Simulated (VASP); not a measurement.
Crystal: Al2O3.

```
Al O
1.0
     1.47540    0.85182    5.66895
    -1.47540    0.85182    5.66895
     0.00000   -1.70365    5.66895
Al O
2 3
Direct
  0.30674 0.30674 0.30674
  0.80706 0.80706 0.80706
  0.19349 0.19349 0.19349
  0.41788 0.41788 0.41788
  0.97183 0.97183 0.97183
```

```yaml
Program: VASP 6.6.1
Task: relaxation of cell and atoms
Functional: LDA
Potentials_or_basis: VASP PAW LDA potentials, release 64 (Al, O)
Cutoff: 600 eV
k_mesh: 7 × 7 × 7
Occupations: gaussian, width 0.03 eV
Spin: no spin polarisation
```

At the start: pressure 9.6 GPa; volume 8.55 Å³/atom.

**Question.** How do energy, volume and symmetry change on relaxing?

**Answer.** Over 11 steps the energy falls by 10.7 meV/atom and the volume is 8.86 Å³/atom (+3.7 %); space group R3m (No. 160, to 0.1 Å) before and after.

Step by step:
| step | energy change (eV) | largest force (eV/Å) | pressure (GPa) | volume (Å³) |
| --- | --- | --- | --- | --- |
| 1 | 0.0000 | 0.1472 | 9.56 | 42.75 |
| 2 | -0.0017 | 0.2676 | -8.22 | 45.98 |
| 3 | -0.0477 | 0.0791 | -0.05 | 44.34 |
| 4 | -0.0477 | 0.0750 | 0.15 | 44.30 |
| 5 | -0.0479 | 0.0275 | 0.09 | 44.32 |
| 6 | -0.0479 | 0.0099 | 0.10 | 44.32 |
| 7 | -0.0479 | 0.0051 | -0.08 | 44.35 |
| 8 | -0.0479 | 0.0040 | -0.03 | 44.34 |
| 9 | -0.0533 | 0.0041 | -0.10 | 44.34 |
| 10 | -0.0533 | 0.0030 | 0.09 | 44.31 |
| 11 | -0.0533 | 0.0027 | 0.02 | 44.32 |

Final structure:
```
Al O
1.0
     1.49601    0.86372    5.71693
    -1.49601    0.86372    5.71693
     0.00000   -1.72744    5.71693
Al O
2 3
Direct
  0.30665 0.30665 0.30665
  0.80704 0.80704 0.80704
  0.19355 0.19355 0.19355
  0.41792 0.41792 0.41792
  0.97184 0.97184 0.97184
```

The LDA cell relaxation behind this (5 atoms in its input) needed 2.3 min of wall time on 8 MPI ranks of Intel Xeon Platinum 8488C (Sapphire Rapids). Launch command: `mpirun -np 8 vasp_std > vasp.out`. The host was shared, so the time is rough.
